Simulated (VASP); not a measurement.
# YAl3N4 (P-43m) in VASP: further runs

Runs on YAl3N4. Level: PBE. Tasks: single point, relaxation of cell and atoms.

All numbers are computed with VASP 6.6.1; they aren't measurements. Logs are shortened: lines on timing, memory, paths and dates and some standing lists are left out, and cuts for length are marked.

**1. The cell of the first run**

Symmetry: P-43m, No. 215, cubic system. Conventional cell: a = 4.632 Å, b = 4.632 Å, c = 4.632 Å, α = 90.00°, β = 90.00°, γ = 90.00°. Y (site symmetry -43m) has 4 N at 2.18 Å within 2.9 Å. Within 2.6 Å of Al (site symmetry -42m) lie 4 N at 1.95 Å. N (site symmetry 3m) has 3 Al at 1.95 Å and 1 Y at 2.18 Å within 2.6 Å.

**2. Single point, PBE**

The input, INCAR:

```
SYSTEM = YAl3N4
PREC     = Accurate       ! precision mode
ENCUT    = 600            ! plane-wave cutoff, eV
EDIFF    = 1E-6           ! SCF threshold, eV
ISMEAR   = -1             ! smearing method
SIGMA    = 0.02           ! smearing width, eV
LREAL    = .FALSE.        ! projectors in reciprocal space
LASPH    = .TRUE.         ! aspherical terms in the spheres
NELM     = 120            ! most SCF steps
ALGO     = Normal         ! electronic algorithm
ISIF     = 2              ! what is computed and relaxed
LWAVE    = .FALSE.        ! write WAVECAR
LCHARG   = .TRUE.         ! write CHGCAR
GGA      = PE             ! functional
LELF     = .TRUE.         ! ELF
LVHAR    = .TRUE.       
NBANDS   = 30             ! bands
GGA_COMPAT= .FALSE.
```

The input, KPOINTS:

```
regular mesh
0
G
  6 6 6
  0 0 0
```

The input, POSCAR:

```
YAl3N4
1.0
    4.6318936854      0.0000000000      0.0000000000
    0.0000000000      4.6318936854      0.0000000000
    0.0000000000      0.0000000000      4.6318936854
Y Al N
1 3 4
Direct
    0.0000000000      0.0000000000      0.0000000000
    0.0000000000      0.5000000000      0.5000000000
    0.5000000000      0.0000000000      0.5000000000
    0.5000000000      0.5000000000      0.0000000000
    0.2721788994      0.2721788994      0.7278211006
    0.2721788994      0.7278211006      0.2721788994
    0.7278211006      0.2721788994      0.2721788994
    0.7278211006      0.7278211006      0.7278211006
```

Potentials or basis: VASP PAW PBE potentials, release 64 (Y_sv, Al, N).

On the command line:

```
$ cat potpaw_PBE.64/Y_sv/POTCAR potpaw_PBE.64/Al/POTCAR potpaw_PBE.64/N/POTCAR > POTCAR
$ mpirun -np 1 vasp_std > vasp.out
```

OUTCAR:

```text
SYSTEM = YAl3N4
   PREC = Accurate
   ENCUT = 600
   EDIFF = 1E-6
   ISMEAR = -1
   LREAL = .FALSE.
   LASPH = .TRUE.
   NELM = 120
   ISIF = 2
   GGA = PE

 ion  position               nearest neighbor table
   1  0.000  0.000  0.000-   5 2.18   6 2.18   7 2.18   8 2.18   3 3.28   4 3.28   2 3.28   2 3.28
                             3 3.28   2 3.28   4 3.28   2 3.28   3 3.28   4 3.28   3 3.28   4 3.28
   2  0.000  0.500  0.500-   5 1.95   6 1.95   7 1.95   8 1.95   3 3.28   4 3.28   1 3.28   1 3.28
                             4 3.28   1 3.28   3 3.28   1 3.28   3 3.28   4 3.28   4 3.28   3 3.28
   3  0.500  0.000  0.500-   5 1.95   6 1.95   7 1.95   8 1.95   2 3.28   4 3.28   1 3.28   1 3.28
                             4 3.28   2 3.28   4 3.28   4 3.28   1 3.28   2 3.28   1 3.28   2 3.28
   4  0.500  0.500  0.000-   5 1.95   6 1.95   7 1.95   8 1.95   2 3.28   3 3.28   1 3.28   2 3.28
                             3 3.28   1 3.28   3 3.28   3 3.28   1 3.28   2 3.28   2 3.28   1 3.28
   5  0.272  0.272  0.728-   2 1.95   3 1.95   4 1.95   1 2.18
   6  0.272  0.728  0.272-   2 1.95   3 1.95   4 1.95   1 2.18
   7  0.728  0.272  0.272-   2 1.95   3 1.95   4 1.95   1 2.18
   8  0.728  0.728  0.728-   2 1.95   3 1.95   4 1.95   1 2.18

  LATTYP: Found a simple cubic cell.
 ALAT       =     4.6318936854

  Lattice vectors:

 A1 = (   4.6318936854,   0.0000000000,   0.0000000000)
 A2 = (   0.0000000000,   4.6318936854,   0.0000000000)
 A3 = (   0.0000000000,   0.0000000000,   4.6318936854)

Analysis of symmetry for initial positions (statically):
=====================================================================
 Subroutine PRICEL returns:
 Original cell was already a primitive cell.

 Routine SETGRP: Setting up the symmetry group for a
 simple cubic supercell.

 Subroutine GETGRP returns: Found 24 space group operations
 (whereof 24 operations were pure point group operations)
 out of a pool of 48 trial point group operations.

The static configuration has the point symmetry T_d .

Analysis of symmetry for dynamics (positions and initial velocities):
=====================================================================
 Subroutine PRICEL returns:
 Original cell was already a primitive cell.

 Routine SETGRP: Setting up the symmetry group for a
 simple cubic supercell.

 Subroutine GETGRP returns: Found 24 space group operations
 (whereof 24 operations were pure point group operations)
 out of a pool of 48 trial point group operations.

The dynamic configuration has the point symmetry T_d .

 Subroutine INISYM returns: Found 24 space group operations
 (whereof 24 operations are pure point group operations),
 and found     1 'primitive' translations

----------------------------------------------------------------------------------------

                                     Primitive cell

  volume of cell :      99.3747

  direct lattice vectors                    reciprocal lattice vectors
     4.631893685  0.000000000  0.000000000     0.215894420  0.000000000  0.000000000
     0.000000000  4.631893685  0.000000000     0.000000000  0.215894420  0.000000000
     0.000000000  0.000000000  4.631893685     0.000000000  0.000000000  0.215894420

  length of vectors
     4.631893685  4.631893685  4.631893685     0.215894420  0.215894420  0.215894420

  position of ions in fractional coordinates (direct lattice)
     0.000000000  0.000000000  0.000000000
     0.000000000  0.500000000  0.500000000
     0.500000000  0.000000000  0.500000000
     0.500000000  0.500000000  0.000000000
     0.272178899  0.272178899  0.727821101
     0.272178899  0.727821101  0.272178899
     0.727821101  0.272178899  0.272178899
     0.727821101  0.727821101  0.727821101

  ion indices of the primitive-cell ions
   primitive index   ion index
                 1           1
                 2           2
                 3           3
                 4           4
                 5           5
                 6           6
                 7           7
                 8           8

----------------------------------------------------------------------------------------

 KPOINTS: regular mesh

Automatic generation of k-mesh.
 Grid dimensions read from file:
 generate k-points for:    6    6    6

 Generating k-lattice:

  Cartesian coordinates                     Fractional coordinates (reciprocal lattice)
     0.035982403  0.000000000  0.000000000     0.166666667  0.000000000  0.000000000
     0.000000000  0.035982403  0.000000000     0.000000000  0.166666667  0.000000000
     0.000000000  0.000000000  0.035982403     0.000000000  0.000000000  0.166666667

  Length of vectors
     0.035982403  0.035982403  0.035982403

  Shift w.r.t. Gamma in fractional coordinates (k-lattice)
     0.000000000  0.000000000  0.000000000

 Subroutine IBZKPT returns following result:
 ===========================================

 Found     20 irreducible k-points:

 Following reciprocal coordinates:
            Coordinates               Weight
  0.000000  0.000000  0.000000      1.000000
  0.166667  0.000000  0.000000      6.000000
  0.333333  0.000000  0.000000      6.000000
  0.500000  0.000000  0.000000      3.000000
  0.166667  0.166667  0.000000     12.000000
  0.333333  0.166667  0.000000     24.000000
[... 12 lines left out ...]
  0.500000  0.500000  0.333333      6.000000
  0.500000  0.500000  0.500000      1.000000
   k-points           NKPTS =     20   k-points in BZ     NKDIM =     20   number of bands    NBANDS=     30
   number of dos      NEDOS =    301   number of ions     NIONS =      8
   total plane-waves  NPLWV =  64000
   dimension x,y,z NGX =    40 NGY =   40 NGZ =   40
   dimension x,y,z NGXF=    80 NGYF=   80 NGZF=   80
   ions per type =               1   3   4
   NGX,Y,Z   is equivalent  to a cutoff of  14.36, 14.36, 14.36 a.u.
   NGXF,Y,Z  is equivalent  to a cutoff of  28.71, 28.71, 28.71 a.u.
 SYSTEM =  YAl3N4
   PREC   = accura    normal or accurate (medium, high low for compatibility)
   ISTART =      0    job   : 0-new  1-cont  2-samecut
   ICHARG =      2    charge: 1-file 2-atom 10-const
   ISPIN  =      1    spin polarized calculation?
   LNONCOLLINEAR =      F non collinear calculations
   LSORBIT =      F    spin-orbit coupling
   LASPH  =      T    aspherical Exc in radial PAW
   ENCUT  =  600.0 eV  44.10 Ry    6.64 a.u.   9.25  9.25  9.25*2*pi/ulx,y,z
   NELM   =    120;   NELMIN=  2; NELMDL= -5     # of ELM steps
   EDIFF  = 0.1E-05   stopping-criterion for ELM
   LREAL  =      F    real-space projection
   EDIFFG = 0.1E-04   stopping-criterion for IOM
   NSW    =      0    number of steps for IOM
   IBRION =     -1    ionic relax: 0-MD 1-quasi-New 2-CG
   NFREE  =      0    steps in history (QN), initial steepest desc. (CG)
   ISIF   =      2    stress and relaxation
   ISYM   =      2    0-nonsym 1-usesym 2-fastsym
   POTIM  = 0.5000    time-step for ionic-motion
   TEBEG  =    0.0;   TEEND  =   0.0 temperature during run
   PSTRESS=    0.0 pullay stress
   NELECT =      40.0000    total number of electrons
   NUPDOWN=      -1.0000    fix difference up-down
   EMIN   =  10.00;   EMAX   =-10.00  energy-range for DOS
   EFERMI =   0.00;   METHOD = LEGACY
   ISMEAR =    -1;   SIGMA  =   0.02  broadening in eV -4-tet -1-fermi 0-gaus
   EFERMI_NEDOS =   21; number of points for ismear=-14 and -15
   IALGO  =     38    algorithm
   IMIX   =      4    mixing-type and parameters
     AMIX     =   0.40;   BMIX     =  1.00
     AMIX_MAG =   1.60;   BMIX_MAG =  1.00
  volume/ion in A,a.u.               =      12.42        83.83
  Fermi-wavevector in a.u.,A,eV,Ry     =   1.208749  2.284205 19.879131  1.461075
  Thomas-Fermi vector in A             =   2.344348
   LORBIT       =      0    0 simple, 1 ext, 2 COOP (PROOUT), +10 PAW based schemes
   GGA     = PE    functional components
   LHFCALC =     F    Hartree Fock is set to
   AEXX    =    0.0000 exact exchange contribution
   IVDW    =     0    specifies the selected vdW correction
   LEPSILON=     F    determine dielectric tensor
   LRPA    =     F    only Hartree local field effects (RPA)
 non-spin polarized calculation
  energy-cutoff  :      600.00
  volume of cell :       99.37
 maximum number of plane-waves:      3362
 NGX is ok and might be reduce to    40

 number of electron      40.0000002 magnetization

 Free energy of the ion-electron system (eV)
  ---------------------------------------------------
  ext. energy  EPLUGINS =         0.00000000
  ---------------------------------------------------
  free energy    TOTEN  =       -60.72757822 eV

  energy without entropy =      -60.72757822  energy(sigma->0) =      -60.72757822

 E-fermi :   5.3955     XC(G=0): -10.5922

 val. band max:        4.9191636710   @ k =   0.5000   0.0000   0.0000
 cond. band min:       7.2419119886   @ k =   0.0000   0.0000   0.0000
 fundamental gap:      2.3227483175
 Fermi energy:         5.3954779776

 k-point     1 :       0.0000    0.0000    0.0000
  band No.  band energies     occupation
      1     -34.8305      2.00000
      2     -15.2377      2.00000
      3     -15.2377      2.00000
      4     -15.2377      2.00000
      5      -9.4379      2.00000
      6      -7.1496      2.00000
[... 22 lines left out ...]
     29      15.3957      0.00000
     30      15.3957      0.00000

 k-point     2 :       0.1667    0.0000    0.0000
  band No.  band energies     occupation
      1     -34.8303      2.00000
      2     -15.2563      2.00000
      3     -15.2353      2.00000
      4     -15.2353      2.00000
      5      -9.3006      2.00000
      6      -7.3247      2.00000
[... 22 lines left out ...]
     29      14.9076      0.00000
     30      15.2628      0.00000

 k-point     3 :       0.3333    0.0000    0.0000
  band No.  band energies     occupation
      1     -34.8298      2.00000
      2     -15.2929      2.00000
      3     -15.2306      2.00000
      4     -15.2306      2.00000
      5      -8.9248      2.00000
      6      -7.7734      2.00000
[... 550 lines left out ...]
     29      12.9894      0.00000
     30      14.0275      0.00000

 k-point    20 :       0.5000    0.5000    0.5000
  band No.  band energies     occupation
      1     -34.8276      2.00000
      2     -15.2741      2.00000
      3     -15.2741      2.00000
      4     -15.2741      2.00000
      5      -7.8671      2.00000
      6      -7.7103      2.00000
[... 22 lines left out ...]
     29      12.5871      0.00000
     30      13.9301      0.00000

------------------------ aborting loop because EDIFF is reached ----------------------------------------

  FORCE on cell =-STRESS in cart. coord.  units (eV):
  Direction    XX          YY          ZZ          XY          YZ          ZX
  --------------------------------------------------------------------------------------
  -------------------------------------------------------------------------------------
  Total       -0.2329698     -0.2329698     -0.2329698     -0.0000000      0.0000000     -0.0000000
  in kB       -3.7560771     -3.7560771     -3.7560771     -0.0000000      0.0000000     -0.0000000
  external PRESSURE =      -3.7560771 kB  Pullay stress =       0.0000000 kB

 VOLUME and BASIS-vectors are now :
 -----------------------------------------------------------------------------
  energy-cutoff  :      600.00
  volume of cell :       99.37
      direct lattice vectors                 reciprocal lattice vectors
     4.631893685  0.000000000  0.000000000     0.215894420  0.000000000  0.000000000
     0.000000000  4.631893685  0.000000000     0.000000000  0.215894420  0.000000000
     0.000000000  0.000000000  4.631893685     0.000000000  0.000000000  0.215894420

 POSITION                                       TOTAL-FORCE (eV/Angst)
 -----------------------------------------------------------------------------------
      0.00000      0.00000      0.00000        -0.000000     -0.000000     -0.000000
      0.00000      2.31595      2.31595        -0.000000     -0.000000     -0.000000
      2.31595      0.00000      2.31595        -0.000000     -0.000000     -0.000000
      2.31595      2.31595      0.00000        -0.000000     -0.000000     -0.000000
      1.26070      1.26070      3.37119        -0.002658     -0.002658      0.002658
      1.26070      3.37119      1.26070        -0.002658      0.002658     -0.002658
      3.37119      1.26070      1.26070         0.002658     -0.002658     -0.002658
      3.37119      3.37119      3.37119         0.002658      0.002658      0.002658
 -----------------------------------------------------------------------------------
    total drift:                               -0.000000     -0.000000      0.000000

  FREE ENERGIE OF THE ION-ELECTRON SYSTEM (eV)
  ---------------------------------------------------
  free  energy   TOTEN  =       -60.7275782178 eV

  energy  without entropy=      -60.7275782178  energy(sigma->0) =      -60.72757822
```

Wall time 87 s (1 thread of Intel Xeon 8481C, shared host); peak memory 0.29 GiB.

What came out:

```yaml
Free_energy: -60.7276 eV
Pressure: -0.4 GPa
Largest_force: 0.005 eV/Å
Band_gap_on_the_k_mesh: 2.32 eV (least direct gap 3.04 eV)
```

Forces on the atoms (eV/Å):
```
Y    0.000  0.000  0.000
Al   0.000  0.000  0.000
Al   0.000  0.000  0.000
Al   0.000  0.000  0.000
N   -0.003 -0.003  0.003
N   -0.003  0.003 -0.003
N    0.003 -0.003 -0.003
N    0.003  0.003  0.003
```

**3. Relaxation of cell and atoms, PBE**

This run uses another cell than the first one, of 12.45 Å³/atom.

The input, INCAR:

```
PREC = Accurate
ENCUT = 600
EDIFF = 1E-7
ISMEAR = -1
SIGMA = 0.02
LREAL = False
LASPH = True
NELM = 120
ALGO = Normal
ISIF = 3
LWAVE = False
LCHARG = False
GGA = PE
IBRION = 2
NSW = 100
EDIFFG = -0.01
GGA_COMPAT = False
NELMIN = 4
```

The input, KPOINTS:

```
regular mesh
0
Gamma
  6 6 6
```

The input, POSCAR:

```
YAl3N4
1.0
    4.6350755985      0.0000000000      0.0000000000
    0.0000000000      4.6350755985      0.0000000000
    0.0000000000      0.0000000000      4.6350755985
Y Al N
1 3 4
Direct
    0.0000000000      0.0000000000      0.0000000000
    0.0000000000      0.5000000000      0.5000000000
    0.5000000000      0.0000000000      0.5000000000
    0.5000000000      0.5000000000      0.0000000000
    0.2722684868      0.2722684868      0.7277315132
    0.2722684868      0.7277315132      0.2722684868
    0.7277315132      0.2722684868      0.2722684868
    0.7277315132      0.7277315132      0.7277315132
```

Potentials or basis: VASP PAW PBE potentials, release 64 (Y_sv, Al, N).

On the command line:

```
$ cat potpaw_PBE.64/Y_sv/POTCAR potpaw_PBE.64/Al/POTCAR potpaw_PBE.64/N/POTCAR > POTCAR
$ mpirun -np 1 vasp_std > vasp.out
```

It took 3 min on 1 thread of Intel Xeon 8481C, shared host; peak memory 0.29 GiB.

Results (log left out):

| Quantity | Value |
| --- | --- |
| Free energy | -60.7281 eV |
| Relaxed volume | 12.39 Å³/atom |
| Relaxed cell | a = 4.628 Å, b = 4.628 Å, c = 4.628 Å, α = 90.00°, β = 90.00°, γ = 90.00° |
| Space group after relaxing (to 0.1 Å) | P-43m (No. 215) |
| Energy gained by relaxing | 0.1 meV/atom |
| Ionic steps | 3 |
| Pressure after relaxing | 0.0 GPa |
| Band gap on the k mesh | 2.34 eV (least direct gap 3.05 eV) |

Forces on the atoms (eV/Å):
```
Y    0.000  0.000  0.000
Al   0.000  0.000  0.000
Al   0.000  0.000  0.000
Al   0.000  0.000  0.000
N    0.002  0.002 -0.002
N    0.002 -0.002  0.002
N   -0.002  0.002  0.002
N   -0.002 -0.002 -0.002
```

Step by step:
```
step  energy change (eV)  largest force (eV/Å)  pressure (GPa)  volume (Å³)
   1              0.0000                0.0300           -0.72        99.58
   2             -0.0002                0.0316            0.63        98.78
   3             -0.0010                0.0028            0.00        99.15
```

Final structure:
```
Y Al N
1.0
     4.62840    0.00000    0.00000
     0.00000    4.62840    0.00000
     0.00000    0.00000    4.62840
Y Al N
1 3 4
Cartesian
  0.0000 0.0000 0.0000
  0.0000 2.3142 2.3142
  2.3142 0.0000 2.3142
  2.3142 2.3142 0.0000
  1.2597 1.2597 3.3687
  1.2597 3.3687 1.2597
  3.3687 1.2597 1.2597
  3.3687 3.3687 3.3687
```

Levels at points of the mesh, in eV from the valence-band top:
| k point | band 18 | band 19 | band 20 | band 21 | band 22 | band 23 |
| --- | --- | --- | --- | --- | --- | --- |
| (0.00, 0.00, 0.00) | -0.72 | -0.72 | -0.72 | 2.34 | 2.97 | 2.97 |
| (0.50, 0.00, 0.00) | -1.05 | 0.00 | 0.00 | 4.29 | 4.29 | 4.29 |
| (0.50, 0.50, 0.00) | -0.77 | -0.23 | -0.23 | 4.84 | 5.17 | 5.82 |
| (0.50, 0.50, 0.50) | -0.45 | -0.45 | -0.45 | 5.06 | 5.06 | 5.06 |
